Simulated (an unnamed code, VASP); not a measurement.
**Cu in VASP and in the unnamed code**

```
Cu
1.0
    -1.43419    1.43419    1.43419
     1.43419   -1.43419    1.43419
     1.43419    1.43419   -1.43419
Cu
1
Cartesian
  0.0000 0.0000 0.0000
```

Alike in both runs: task relaxation of cell and atoms; functional PBE; k mesh 20 × 20 × 20; occupations gaussian, width 0.1 eV; no spin polarisation.

|  | VASP | unnamed code |
| --- | --- | --- |
| version | VASP 6.6.1 | unnamed code |
| potentials or method | VASP PAW PBE potentials, release 64 (Cu) | scalar-relativistic, plane waves, PAW |
| plane-wave cutoff (eV) | 600 | 420 |
| valence electrons in the cell | 11 | 19 |

```tsv
	VASP	unnamed code	unnamed code less VASP
gap on the k mesh at the Fermi level, each at its own relaxed structure (eV)	none	none	-
relaxed volume (Å³/atom)	12.06	12.00	-0.053
relaxed length of the cell vector where the two differ most in proportion (Å)	2.502	2.498	-0.0037
```

A gap of «none» marks a metal or a gap that the smearing closes. VASP's potentials hold 11 valence electrons a cell and the unnamed code's 19, so a difference there can come from the potentials and not from the codes.

Run times:

|  | VASP | unnamed code |
| --- | --- | --- |
| wall time | not given | 24 s |
| run on | 1 core | 2 threads |
| processor | Intel Xeon Platinum 8375C (Ice Lake) | Intel Xeon at 2.5 GHz (Skylake/Cascade Lake) |
| launch command | `mpirun -np 1 vasp_std > vasp.out` | `dft run input.yaml --threads 2 --pin off --max-ram 5120MiB --backend cpu --events-out ev --progress --plain --runs-dir out` |

Each run was timed once on a shared host, so it is rough. The unnamed code's time covers its whole relaxation, of 5 steps. The unnamed code was a development build. These times show the scale of the cost.
